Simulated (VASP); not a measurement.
Write the native input for VASP 6.6.1 that does the following.

* Task: relaxation of the atoms
* Functional: LDA
* Potentials or basis: VASP PAW LDA potentials, release 64 (Ta_pv, Si)
* Cutoff: 520 eV
* k mesh: 5 × 5 × 1
* Occupations: gaussian, width 0.1 eV
* Spin: no spin polarisation
* Dipole correction: yes
* Atoms held fixed (from 0): [0, 1, 2, 3, 4, 5, 6, 7]
* Further INCAR settings: ALGO = Normal; EDIFF = 1e-06; IBRION = 2; EDIFFG = -0.025; NSW = 50
* Atoms held along some axes (from 0): atom 12 along a and b

The structure of Ta12Si lies in POSCAR:

```
Ta12Si
1.0
    5.6341016690      0.0000000000      0.0000000000
   -1.8780338897      5.3118819947      0.0000000000
    0.0000000000      0.0000000000     19.9444203651
Ta Si
12 1
Selective dynamics
Direct
    0.2500000000      0.2500000000      0.2005573452  F F F
    0.2500000000      0.7500000000      0.2005573452  F F F
    0.7500000000      0.2500000000      0.2005573452  F F F
    0.7500000000      0.7500000000      0.2005573452  F F F
    0.0000000000      0.0000000000      0.3119800438  F F F
    0.0000000000      0.5000000000      0.3119800438  F F F
    0.5000000000      0.0000000000      0.3119800438  F F F
    0.5000000000      0.5000000000      0.3119800438  F F F
    0.2500000000      0.2500000000      0.4233976325  T T T
    0.2500000000      0.7500000000      0.4233976325  T T T
    0.7500000000      0.2500000000      0.4233976325  T T T
    0.7500000000      0.7500000000      0.4233976325  T T T
    0.2500000000      0.2500000000      0.5647905609  F F T
```

One way to write it, as run:

INCAR

```
PREC     = Accurate       # precision mode
ENCUT    = 520            # plane-wave cutoff, eV
EDIFF    = 1E-6           # SCF threshold, eV
ISMEAR   = 0              # smearing method
SIGMA    = 0.1            # smearing width, eV
LREAL    = F              # projectors in reciprocal space
LASPH    = T              # aspherical terms in the spheres
NELM     = 60             # most SCF steps
ALGO     = Normal         # electronic algorithm
ISIF     = 2              # what is computed and relaxed
LWAVE    = F              # write WAVECAR
LCHARG   = F              # write CHGCAR
LDIPOL   = T            
IDIPOL   = 3            
DIPOL    = 0.5 0.5 0.331
IBRION   = 2              # ionic algorithm
NSW      = 50             # ionic steps
EDIFFG   = -0.025         # ionic threshold
KPAR     = 4
```

KPOINTS

```
regular mesh
0
Gamma
  5 5 1
```

Potentials or basis: VASP PAW LDA potentials, release 64 (Ta_pv, Si).

Command:

```console
$ cat potpaw_LDA.64/Ta_pv/POTCAR potpaw_LDA.64/Si/POTCAR > POTCAR
$ mpirun -np 4 vasp_std > vasp.out
```

It gave:

- Energy gained by relaxing: 60.8 meV/atom
- Ionic steps: 11
- Band gap on the k mesh: zero (bands 68 and 69 overlap by 0.77 eV)

Caveat: spin-orbit coupling is left out, which moves the levels of the heavy elements.

Run time: 41 min on 4 MPI ranks on Intel(R) Xeon(R) Platinum 8259CL CPU @ 2.50GHz (Skylake/Cascade Lake) (shared host), peak memory 0.69 GiB a rank.
